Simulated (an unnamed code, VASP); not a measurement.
## Li2S in VASP and in the unnamed code

INCAR

```
ALGO     = Normal         # electronic algorithm
EDIFF    = 1E-7           # SCF threshold, eV
EDIFFG   = -0.01          # ionic threshold
ENCUT    = 750            # plane-wave cutoff, eV
GGA      = PS             # functional
GGA_COMPAT= False        
IBRION   = 2              # ionic algorithm
ISIF     = 3              # what is computed and relaxed
ISMEAR   = 0              # smearing method
LASPH    = True           # aspherical terms in the spheres
LCHARG   = False          # write CHGCAR
LREAL    = False          # projectors in reciprocal space
LWAVE    = False          # write WAVECAR
NELM     = 120            # most SCF steps
NELMIN   = 4            
NSW      = 80             # ionic steps
PREC     = Accurate       # precision mode
SIGMA    = 0.02           # smearing width, eV
```

The input KPOINTS:

```
k-points
0
Gamma
  6 6 6
```

File POSCAR:

```
Li2S
1.0
    0.0000000000      3.0304774134      3.0304774134
    3.0304774134      0.0000000000      3.0304774134
    3.0304774134      3.0304774134      0.0000000000
Li S
2 1
Direct
    0.2500000000      0.2500000000      0.2500000000
    0.7500000000      0.7500000000      0.7500000000
    0.0000000000      0.0000000000      0.0000000000
```

Input for the unnamed code:

```yaml
crystal:
  lattice:
    - [0.0, 3.0304774134, 3.0304774134]
    - [3.0304774134, 0.0, 3.0304774134]
    - [3.0304774134, 3.0304774134, 0.0]
  atoms:
    - { symbol: Li, position: [0.25, 0.25, 0.25] }
    - { symbol: Li, position: [0.75, 0.75, 0.75] }
    - { symbol: S, position: [0.0, 0.0, 0.0] }
basis:
  ecutwfc: 420
kpoints:
  mp_grid: { grid: [6, 6, 6] }
hamiltonian:
  xc: pbesol
scf:
  occupations: { method: gaussian, width: 0.02 }
output:
  forces: true
  stress: true
  eigenvalues: true
relax:
  adjacent_minimum: "off"
  f_tol: 0.01
  max_steps: 60
  cell: { stress_tol: 0.1 }
```

Alike in both runs: task relaxation of cell and atoms; functional PBEsol; k mesh 6 × 6 × 6; occupations gaussian, width 0.02 eV; no spin polarisation.

|  | VASP | unnamed code |
| --- | --- | --- |
| version | VASP 6.6.1 | unnamed code |
| potentials or method | VASP PAW PBE potentials, release 64 (Li_sv, S), cutoff 750 eV | scalar-relativistic, plane waves, PAW |
| valence electrons in the cell | 12 | 12 |

|  | VASP | unnamed code | unnamed code less VASP |
| --- | --- | --- | --- |
| gap on the k mesh at the Fermi level, each at its own relaxed structure (eV) | 3.20 | 3.20 | 0.000 |
| relaxed volume (Å³/atom) | 15.05 | 15.07 | +0.020 |
| relaxed cell length with the largest relative difference (Å) | 3.997 | 3.999 | +0.0018 |

VASP's potentials were made for PBE, not for PBEsol.

Noted on VASP's run: the volume moved by over 15 %.

Time and hardware:

- unnamed code: 3.7 s of wall time on 1 thread of an Arm Neoverse V1, started by `dft run input.yaml --threads 1 --pin off --max-ram 2560MiB --backend cpu --events-out ev --progress --plain --runs-dir out`.

Each time is that of a single run on a host shared with other jobs, which can slow it. The unnamed code's time covers its whole relaxation, of 5 steps. The unnamed code was a development build. These times show the scale of the cost.
